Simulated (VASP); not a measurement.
# Tm2GeF2 (I4/mmm) in VASP: further runs

Tm2GeF2 is run at these levels: PBE; tasks: single point.

Everything below comes from runs of VASP 6.6.1. Logs are shortened: lines on timing, memory, paths and dates and some standing lists are left out, and cuts for length are marked.

### 1 The cell of the first run

The structure is tetragonal, space group I4/mmm (No. 139). Conventional cell: a = 3.348 Å, b = 3.348 Å, c = 14.540 Å, α = 90.00°, β = 90.00°, γ = 90.00°. Within 3.1 Å of Tm (site symmetry 4mm) lie 5 F at 2.27 to 2.67 Å and 4 Ge at 3.03 Å. Within 4.0 Å of Ge (site symmetry 4/mmm) lie 8 Tm at 3.03 Å and 2 F at 3.11 Å and 4 Ge at 3.35 Å. F (site symmetry 4mm) has 5 Tm at 2.27 to 2.67 Å and 4 F at 2.59 Å and 1 Ge at 3.11 Å within 3.2 Å.

The cell was generated, and may not be a known phase.

### 2 Single point, PBE

Contents of INCAR:

```
  PREC = Accurate
  ENCUT = 600
  EDIFF = 1E-6
  ISMEAR = 0
  SIGMA = 0.15
  LREAL = F
  LASPH = T
  NELM = 200
  ALGO = Normal
  ISIF = 2
  LWAVE = F
  LCHARG = F
  GGA = PE
  NBANDS = 31
  GGA_COMPAT = F
  LMAXMIX = 6
```

Contents of KPOINTS:

```
Automatic mesh
0
Gamma
  4 4 4
```

Contents of POSCAR:

```
Tm2GeF2
1.0
   -1.6740838682      1.6740838682      7.2699384084
    1.6740838682     -1.6740838682      7.2699384084
    1.6740838682      1.6740838682     -7.2699384084
Tm Ge F
2 1 2
Direct
    0.6295942368      0.6295942368      0.0000000000
    0.3704057632      0.3704057632      0.0000000000
    0.0000000000      0.0000000000      0.0000000000
    0.7859093362      0.7859093362      0.0000000000
    0.2140906638      0.2140906638      0.0000000000
```

Potentials or basis: VASP PAW PBE potentials, release 64 (Tm_3, Ge_d, F), 4f in core.

Launch:

```
> cat potpaw_PBE.64/Tm_3/POTCAR potpaw_PBE.64/Ge_d/POTCAR potpaw_PBE.64/F/POTCAR > POTCAR
> mpirun -np 1 vasp_std > vasp.out
```

OUTCAR:

```text
PREC = Accurate
   ENCUT = 600
   EDIFF = 1E-6
   ISMEAR = 0
   LREAL = F
   LASPH = T
   NELM = 200
   ISIF = 2
   GGA = PE

 ion  position               nearest neighbor table
   1  0.630  0.630  0.000-   4 2.27   5 2.67   5 2.67   5 2.67   5 2.67   3 3.03   3 3.03   3 3.03
                             3 3.03   2 3.77
   2  0.370  0.370  0.000-   5 2.27   4 2.67   4 2.67   4 2.67   4 2.67   3 3.03   3 3.03   3 3.03
                             3 3.03   1 3.77
   3  0.000  0.000  0.000-   1 3.03   1 3.03   1 3.03   2 3.03   2 3.03   2 3.03   1 3.03   2 3.03

   4  0.786  0.786  0.000-   1 2.27   2 2.67   2 2.67   2 2.67   2 2.67
   5  0.214  0.214  0.000-   2 2.27   1 2.67   1 2.67   1 2.67   1 2.67

  LATTYP: Found a body centered tetragonal cell.
 ALAT       =     3.3481677364
 C/A-ratio  =     4.3426369171

  Lattice vectors:

 A1 = (  -1.6740838682,   1.6740838682,   7.2699384084)
 A2 = (   1.6740838682,  -1.6740838682,   7.2699384084)
 A3 = (   1.6740838682,   1.6740838682,  -7.2699384084)

Analysis of symmetry for initial positions (statically):
=====================================================================
 Subroutine PRICEL returns:
 Original cell was already a primitive cell.

 Routine SETGRP: Setting up the symmetry group for a
 body centered tetragonal supercell.

 Subroutine GETGRP returns: Found 16 space group operations
 (whereof 16 operations were pure point group operations)
 out of a pool of 16 trial point group operations.

The static configuration has the point symmetry D_4h.

Analysis of symmetry for dynamics (positions and initial velocities):
=====================================================================
 Subroutine PRICEL returns:
 Original cell was already a primitive cell.

 Routine SETGRP: Setting up the symmetry group for a
 body centered tetragonal supercell.

 Subroutine GETGRP returns: Found 16 space group operations
 (whereof 16 operations were pure point group operations)
 out of a pool of 16 trial point group operations.

The dynamic configuration has the point symmetry D_4h.

 Subroutine INISYM returns: Found 16 space group operations
 (whereof 16 operations are pure point group operations),
 and found     1 'primitive' translations

----------------------------------------------------------------------------------------

                                     Primitive cell

  volume of cell :      81.4977

  direct lattice vectors                    reciprocal lattice vectors
    -1.674083868  1.674083868  7.269938408     0.000000000  0.298670819  0.068776374
     1.674083868 -1.674083868  7.269938408     0.298670819  0.000000000  0.068776374
     1.674083868  1.674083868 -7.269938408     0.298670819  0.298670819  0.000000000

  length of vectors
     7.645725476  7.645725476  7.645725476     0.306487272  0.306487272  0.422384323

  position of ions in fractional coordinates (direct lattice)
     0.629594237  0.629594237  0.000000000
     0.370405763  0.370405763  0.000000000
     0.000000000  0.000000000  0.000000000
     0.785909336  0.785909336  0.000000000
     0.214090664  0.214090664  0.000000000

  ion indices of the primitive-cell ions
   primitive index   ion index
                 1           1
                 2           2
                 3           3
                 4           4
                 5           5

----------------------------------------------------------------------------------------

 KPOINTS: Automatic mesh

Automatic generation of k-mesh.
 Grid dimensions read from file:
 generate k-points for:    4    4    4

 Generating k-lattice:

  Cartesian coordinates                     Fractional coordinates (reciprocal lattice)
     0.000000000  0.074667705  0.017194093     0.250000000  0.000000000  0.000000000
     0.074667705  0.000000000  0.017194093     0.000000000  0.250000000  0.000000000
     0.074667705  0.074667705  0.000000000     0.000000000  0.000000000  0.250000000

  Length of vectors
     0.076621818  0.076621818  0.105596081

  Shift w.r.t. Gamma in fractional coordinates (k-lattice)
     0.000000000  0.000000000  0.000000000

 Subroutine IBZKPT returns following result:
 ===========================================

 Found     13 irreducible k-points:

 Following reciprocal coordinates:
            Coordinates               Weight
  0.000000  0.000000  0.000000      1.000000
  0.250000  0.000000 -0.000000      8.000000
  0.500000  0.000000 -0.000000      4.000000
  0.250000  0.250000 -0.000000      8.000000
  0.500000  0.250000  0.000000     16.000000
 -0.250000  0.250000  0.000000      4.000000
  0.500000  0.500000 -0.000000      2.000000
  0.250000  0.250000  0.250000      2.000000
 -0.250000  0.250000  0.250000      4.000000
  0.500000  0.500000  0.250000      4.000000
 -0.250000  0.500000  0.250000      8.000000
 -0.250000 -0.250000  0.250000      2.000000
  0.500000  0.500000  0.500000      1.000000
   k-points           NKPTS =     13   k-points in BZ     NKDIM =     13   number of bands    NBANDS=     31
   number of dos      NEDOS =    301   number of ions     NIONS =      5
   total plane-waves  NPLWV = 262144
   dimension x,y,z NGX =    64 NGY =   64 NGZ =   64
   dimension x,y,z NGXF=   128 NGYF=  128 NGZF=  128
   ions per type =               2   1   2
   NGX,Y,Z   is equivalent  to a cutoff of  13.92, 13.92, 13.92 a.u.
   NGXF,Y,Z  is equivalent  to a cutoff of  27.83, 27.83, 27.83 a.u.
 SYSTEM =  unknown system
   PREC   = accura    normal or accurate (medium, high low for compatibility)
   ISTART =      0    job   : 0-new  1-cont  2-samecut
   ICHARG =      2    charge: 1-file 2-atom 10-const
   ISPIN  =      1    spin polarized calculation?
   LNONCOLLINEAR =      F non collinear calculations
   LSORBIT =      F    spin-orbit coupling
   LASPH  =      T    aspherical Exc in radial PAW
   ENCUT  =  600.0 eV  44.10 Ry    6.64 a.u.  15.27 15.27 15.27*2*pi/ulx,y,z
   NELM   =    200;   NELMIN=  2; NELMDL= -5     # of ELM steps
   EDIFF  = 0.1E-05   stopping-criterion for ELM
   LREAL  =      F    real-space projection
[... 7 lines left out ...]
   TEBEG  =    0.0;   TEEND  =   0.0 temperature during run
   PSTRESS=    0.0 pullay stress
   NELECT =      46.0000    total number of electrons
   NUPDOWN=      -1.0000    fix difference up-down
   EMIN   =  10.00;   EMAX   =-10.00  energy-range for DOS
   EFERMI =   0.00;   METHOD = LEGACY
   ISMEAR =     0;   SIGMA  =   0.15  broadening in eV -4-tet -1-fermi 0-gaus
   EFERMI_NEDOS =   21; number of points for ismear=-14 and -15
   IALGO  =     38    algorithm
   IMIX   =      4    mixing-type and parameters
     AMIX     =   0.40;   BMIX     =  1.00
     AMIX_MAG =   1.60;   BMIX_MAG =  1.00
  volume/ion in A,a.u.               =      16.30       109.99
  Fermi-wavevector in a.u.,A,eV,Ry     =   1.352942  2.556689 24.904798  1.830451
  Thomas-Fermi vector in A             =   2.480238
   LORBIT       =      0    0 simple, 1 ext, 2 COOP (PROOUT), +10 PAW based schemes
   GGA     = PE    functional components
   LHFCALC =     F    Hartree Fock is set to
   AEXX    =    0.0000 exact exchange contribution
   IVDW    =     0    specifies the selected vdW correction
   LEPSILON=     F    determine dielectric tensor
   LRPA    =     F    only Hartree local field effects (RPA)
 non-spin polarized calculation
 Gauss-broadening in eV      SIGMA  =   0.15
  energy-cutoff  :      600.00
  volume of cell :       81.50
 maximum number of plane-waves:      2738
 NGX is ok and might be reduce to    64
   NGX = 31   NGY = 31   NGZ = 31

 number of electron      46.0000000 magnetization

 Free energy of the ion-electron system (eV)
  ---------------------------------------------------
  ext. energy  EPLUGINS =         0.00000000
  ---------------------------------------------------
  free energy    TOTEN  =       -28.04393969 eV

  energy without entropy =      -28.01894708  energy(sigma->0) =      -28.03144338

 E-fermi :   5.4501     XC(G=0): -10.9839

 val. band max:        5.4019044120   @ k =   0.2500   0.0000  -0.0000
 cond. band min:       5.5669607900   @ k =  -0.2500   0.5000   0.2500
 fundamental gap:      0.1650563780
 Fermi energy:         5.4501333341

 k-point     1 :       0.0000    0.0000    0.0000
  band No.  band energies     occupation
      1     -21.8520      2.00000
      2     -20.9015      2.00000
      3     -20.6483      2.00000
      4     -20.6483      2.00000
      5     -20.6368      2.00000
      6     -20.6368      2.00000
[... 23 lines left out ...]
     30       9.7347      0.00000
     31      10.1011      0.00000

 k-point     2 :       0.2500    0.0000   -0.0000
  band No.  band energies     occupation
      1     -21.7372      2.00000
      2     -21.1209      2.00000
      3     -20.8795      2.00000
      4     -20.8421      2.00000
      5     -20.6232      2.00000
      6     -20.6168      2.00000
[... 23 lines left out ...]
     30       9.7178      0.00000
     31      10.1062      0.00000

 k-point     3 :       0.5000    0.0000   -0.0000
  band No.  band energies     occupation
      1     -21.5396      2.00000
      2     -21.5309      2.00000
      3     -20.9820      2.00000
      4     -20.9558      2.00000
      5     -20.6022      2.00000
      6     -20.5923      2.00000
[... 23 lines left out ...]
     30       9.6550      0.00000
     31      10.6592      0.00000

 k-point     4 :       0.2500    0.2500   -0.0000
  band No.  band energies     occupation
      1     -21.6030      2.00000
      2     -21.1666      2.00000
      3     -20.8537      2.00000
      4     -20.8509      2.00000
      5     -20.8331      2.00000
      6     -20.8330      2.00000
[... 23 lines left out ...]
     30       8.5450      0.00000
     31       9.6710      0.00000

 k-point     5 :       0.5000    0.2500    0.0000
  band No.  band energies     occupation
      1     -21.4119      2.00000
      2     -21.3892      2.00000
      3     -20.9910      2.00000
      4     -20.9627      2.00000
      5     -20.8231      2.00000
      6     -20.8179      2.00000
[... 23 lines left out ...]
     30       9.6864      0.00000
     31      10.3768      0.00000

 k-point     6 :      -0.2500    0.2500    0.0000
  band No.  band energies     occupation
      1     -21.6179      2.00000
      2     -21.1480      2.00000
      3     -20.8653      2.00000
      4     -20.8497      2.00000
      5     -20.8342      2.00000
      6     -20.8173      2.00000
[... 23 lines left out ...]
     30       8.6658      0.00000
     31       9.7570      0.00000

 k-point     7 :       0.5000    0.5000   -0.0000
  band No.  band energies     occupation
      1     -21.2310      2.00000
      2     -21.1818      2.00000
      3     -21.0468      2.00000
      4     -21.0447      2.00000
      5     -21.0245      2.00000
      6     -21.0224      2.00000
[... 23 lines left out ...]
     30      11.0934      0.00000
     31      11.4316      0.00000

 k-point     8 :       0.2500    0.2500    0.2500
  band No.  band energies     occupation
      1     -21.2309      2.00000
      2     -21.1819      2.00000
      3     -21.0458      2.00000
      4     -21.0458      2.00000
      5     -21.0234      2.00000
      6     -21.0234      2.00000
[... 23 lines left out ...]
     30      11.2847      0.00000
     31      11.5960      0.00000

 k-point     9 :      -0.2500    0.2500    0.2500
  band No.  band energies     occupation
      1     -21.5465      2.00000
      2     -21.5235      2.00000
      3     -20.9899      2.00000
      4     -20.9483      2.00000
      5     -20.6022      2.00000
      6     -20.5923      2.00000
[... 23 lines left out ...]
     30       9.6952      0.00000
     31      10.9655      0.00000

 k-point    10 :       0.5000    0.5000    0.2500
  band No.  band energies     occupation
      1     -21.5867      2.00000
      2     -21.1856      2.00000
      3     -20.8527      2.00000
      4     -20.8519      2.00000
      5     -20.8388      2.00000
      6     -20.8321      2.00000
[... 23 lines left out ...]
     30       8.4236      0.00000
     31       9.6219      0.00000

 k-point    11 :      -0.2500    0.5000    0.2500
  band No.  band energies     occupation
      1     -21.7158      2.00000
      2     -21.1474      2.00000
      3     -20.8729      2.00000
      4     -20.8570      2.00000
      5     -20.6268      2.00000
      6     -20.6132      2.00000
[... 23 lines left out ...]
     30       9.8022      0.00000
     31      10.0022      0.00000

 k-point    12 :      -0.2500   -0.2500    0.2500
  band No.  band energies     occupation
      1     -21.8334      2.00000
      2     -20.9412      2.00000
      3     -20.6490      2.00000
      4     -20.6490      2.00000
      5     -20.6361      2.00000
      6     -20.6361      2.00000
[... 23 lines left out ...]
     30       9.5876      0.00000
     31      10.1357      0.00000

 k-point    13 :       0.5000    0.5000    0.5000
  band No.  band energies     occupation
      1     -21.8134      2.00000
      2     -20.9812      2.00000
      3     -20.6497      2.00000
      4     -20.6497      2.00000
      5     -20.6355      2.00000
      6     -20.6355      2.00000
[... 23 lines left out ...]
     30      10.0790      0.00000
     31      10.2079      0.00000

------------------------ aborting loop because EDIFF is reached ----------------------------------------

  FORCE on cell =-STRESS in cart. coord.  units (eV):
  Direction    XX          YY          ZZ          XY          YZ          ZX
  --------------------------------------------------------------------------------------
  -------------------------------------------------------------------------------------
  Total       -0.2537075     -0.2537075      0.2641888      0.0000000      0.0000000      0.0000000
  in kB       -4.9876812     -4.9876812      5.1937361      0.0000000      0.0000000      0.0000000
  external PRESSURE =      -1.5938755 kB  Pullay stress =       0.0000000 kB

 VOLUME and BASIS-vectors are now :
 -----------------------------------------------------------------------------
  energy-cutoff  :      600.00
  volume of cell :       81.50
      direct lattice vectors                 reciprocal lattice vectors
    -1.674083868  1.674083868  7.269938408     0.000000000  0.298670819  0.068776374
     1.674083868 -1.674083868  7.269938408     0.298670819  0.000000000  0.068776374
     1.674083868  1.674083868 -7.269938408     0.298670819  0.298670819  0.000000000

 POSITION                                       TOTAL-FORCE (eV/Angst)
 -----------------------------------------------------------------------------------
      0.00000      0.00000      9.15422         0.000000      0.000000      0.075364
      0.00000      0.00000      5.38565        -0.000000     -0.000000     -0.075364
      0.00000      0.00000      0.00000         0.000000      0.000000      0.000000
      0.00000      0.00000     11.42702        -0.000000     -0.000000      0.034268
      0.00000      0.00000      3.11285        -0.000000     -0.000000     -0.034268
 -----------------------------------------------------------------------------------
    total drift:                               -0.000000     -0.000000      0.000000

  FREE ENERGIE OF THE ION-ELECTRON SYSTEM (eV)
  ---------------------------------------------------
  free  energy   TOTEN  =       -28.0439396898 eV

  energy  without entropy=      -28.0189470765  energy(sigma->0) =      -28.03144338
```

It took 1.9 min on 1 thread of Intel Xeon 6975P-C (Granite Rapids), shared host; peak memory 0.55 GiB.

What came out:

- Free energy: -28.0439 eV
- Pressure: -0.2 GPa
- Largest force: 0.075 eV/Å
- Band gap on the k mesh: zero (bands 23 and 24 overlap by 0.37 eV)

Forces in eV/Å, atoms in the order of the input:
```
Tm   0.000  0.000  0.075
Tm   0.000  0.000 -0.075
Ge   0.000  0.000  0.000
F    0.000  0.000  0.034
F    0.000  0.000 -0.034
```

Caveat: the k points lie up to 0.48 Å⁻¹ apart; spin-orbit coupling is left out, which moves the levels of the heavy elements; the 4f electrons are frozen in the core, so they carry no moment and show no levels; the run has no spin polarisation. With open d or f shells a metallic result of PBE can be an artefact of self-interaction; +U or a hybrid may open a gap.

(Continued in part 2 of 2.)

The gap in the log of VASP goes by the Fermi energy; the results here count the filled bands.